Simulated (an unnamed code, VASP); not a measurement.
# Li4F: VASP beside the unnamed code

File INCAR:

```
PREC     = Accurate       # precision mode
ENCUT    = 910            # plane-wave cutoff, eV
EDIFF    = 1E-7           # SCF threshold, eV
ISMEAR   = 0              # smearing method
SIGMA    = 0.1            # smearing width, eV
LREAL    = False          # projectors in reciprocal space
LASPH    = True           # aspherical terms in the spheres
NELM     = 120            # most SCF steps
ALGO     = Normal         # electronic algorithm
ISIF     = 3              # what is computed and relaxed
LWAVE    = False          # write WAVECAR
LCHARG   = False          # write CHGCAR
GGA      = PE             # functional
IBRION   = 2              # ionic algorithm
NSW      = 90             # ionic steps
EDIFFG   = -0.04          # ionic threshold
GGA_COMPAT= False        
NELMIN   = 4
```

KPOINTS

```
regular mesh
0
Gamma
  6 6 6
```

The input POSCAR:

```
Li4F
1.0
    3.5089125000      0.0000000000      0.0000000000
   -1.7544562500      3.0388073700      0.0000000000
    0.0000000000      0.0000000000      3.5147496300
Li F
4 1
Direct
    0.3333333300      0.6666666700      0.1502010700
    0.3333333300      0.6666666700      0.8497989300
    0.6666666700      0.3333333300      0.8497989300
    0.6666666700      0.3333333300      0.1502010700
    0.0000000000      0.0000000000      0.5000000000
```

Input for the unnamed code:

```yaml
crystal:
  lattice:
    - [3.5089125, 0.0, 0.0]
    - [-1.75445625, 3.03880737, 0.0]
    - [0.0, 0.0, 3.51474963]
  atoms:
    - { symbol: Li, position: [0.33333333, 0.66666667, 0.15020107] }
    - { symbol: Li, position: [0.33333333, 0.66666667, 0.84979893] }
    - { symbol: Li, position: [0.66666667, 0.33333333, 0.84979893] }
    - { symbol: Li, position: [0.66666667, 0.33333333, 0.15020107] }
    - { symbol: F, position: [0.0, 0.0, 0.5] }
basis:
  ecutwfc: 420
kpoints:
  mp_grid: { grid: [6, 6, 6] }
hamiltonian:
  xc: pbe
scf:
  occupations: { method: gaussian, width: 0.1 }
  lower_state_search: "off"
output:
  forces: true
  stress: true
  eigenvalues: true
relax:
  adjacent_minimum: "off"
  f_tol: 0.04
  max_steps: 70
  cell: { stress_tol: 0.4 }
```

Alike in both runs: task relaxation of cell and atoms; functional PBE; k mesh 6 × 6 × 6; occupations gaussian, width 0.1 eV; no spin polarisation.

|  | VASP | unnamed code |
| --- | --- | --- |
| version | VASP 6.6.1 | unnamed code |
| potentials or method | VASP PAW PBE potentials, release 64 (Li_sv, F_h), cutoff 910 eV | scalar-relativistic, plane waves, PAW |
| valence electrons in the cell | 19 | 19 |

```csv
,VASP,unnamed code,unnamed code less VASP
"gap on the k mesh at the Fermi level, each at its own relaxed structure (eV)",none,none,-
relaxed volume (Å³/atom),12.16,17.82,+5.659
relaxed cell length with the largest relative difference (Å),4.668,5.611,+0.9428
```

A gap of «none» marks a metal or a gap that the smearing closes. One of these differences is far larger than is usual between the two programs; its cause wasn't traced.

Noted on VASP's run: the cutoff is short for stress, so the pressure is rough; the volume moved by over 15 %.

Run times:

|  | VASP | unnamed code |
| --- | --- | --- |
| wall time | not given | 31 s |
| run on | 1 core | 1 thread |
| processor | Intel Xeon 6975P-C (Granite Rapids) | Arm Neoverse V1 |
| launch command | `mpirun -np 1 vasp_std > vasp.out` | `dft run input.yaml --threads 1 --pin off --max-ram 2560MiB --backend cpu --events-out ev --progress --plain --runs-dir out` |

Each time is that of a single run on a host shared with other jobs, which can slow it. The unnamed code's time covers its whole relaxation, of 19 steps. The unnamed code was a development build. These times show the scale of the cost.
